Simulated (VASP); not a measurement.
Wanted: the native input for a VASP 6.6.1 run.

```
Task                   : single point
Functional             : PBE
Dispersion             : D3(BJ)
Potentials or basis    : VASP PAW PBE potentials, release 64 (C, O)
Cutoff                 : 520 eV
k mesh                 : 5 × 8 × 1
Occupations            : gaussian, width 0.05 eV
Spin                   : no spin polarisation
Dipole correction      : yes
Further INCAR settings : LREAL = Auto; ALGO = Normal; EDIFF = 1e-06; NBANDS = 62
```

The structure of C21O lies in POSCAR:

```
C21O
1.0
    5.0304222913      0.0000000000      0.0000000000
    0.0000000000      3.5570457144      0.0000000000
    0.0000000000      0.0000000000     23.4251415636
C O
21 1
Direct
    0.2500000000      0.0000000000      0.1707567055
    0.7500000000      0.0000000000      0.1707567055
    0.0000000000      0.2500000000      0.1707567055
    0.5000000000      0.2500000000      0.1707567055
    0.0000000000      0.5000000000      0.2244428517
    0.5000000000      0.5000000000      0.2244428517
    0.2500000000      0.7500000000      0.2244428517
    0.7500000000      0.7500000000      0.2244428517
    0.2500000000      0.0023818349      0.2779881475
    0.7500000000      0.0023818349      0.2779881475
    0.0000000000      0.2476181651      0.2779881475
    0.5000000000      0.2476181651      0.2779881475
    0.0000000000      0.5094747643      0.3331640773
    0.5000000000      0.5094747643      0.3331640773
    0.2500000000      0.7405252357      0.3331640773
    0.7500000000      0.7405252357      0.3331640773
    0.2500000000      0.0286707462      0.3788724836
    0.7500000000      0.0286707462      0.3788724836
    0.0000000000      0.2213292538      0.3788724836
    0.5000000000      0.2213292538      0.3788724836
    0.3750000000      0.0286707462      0.5731082362
    0.3750000000      0.0286707462      0.5240156833
```

The input as run:

INCAR

```
SYSTEM = C21O
PREC = Accurate
ENCUT = 520
EDIFF = 1E-6
ISMEAR = 0
SIGMA = 0.05
LREAL = Auto
LASPH = .True.
NELM = 100
ALGO = Normal
ISIF = 2
LWAVE = .False.
LCHARG = .False.
LDIPOL = .True.
IDIPOL = 3
DIPOL = 0.5 0.5 0.302
GGA = PE
IVDW = 12
NBANDS = 62
```

KPOINTS

```
regular mesh
0
Gamma
  5 8 1
  0 0 0
```

Potentials or basis: VASP PAW PBE potentials, release 64 (C, O).

The run is started by

```console
$ cat potpaw_PBE.64/C/POTCAR potpaw_PBE.64/O/POTCAR > POTCAR
$ mpirun -np 1 vasp_std > vasp.out
```

It gave:

```
Largest force              : 4.363 eV/Å
Band gap on the k mesh     : zero (bands 45 and 46 overlap by 0.03 eV)
Dispersion energy per atom : -0.141 eV
```

Run time: 27 min on 1 thread of Intel(R) Xeon(R) 6975P-C (Granite Rapids) (shared host), peak memory 0.66 GiB.
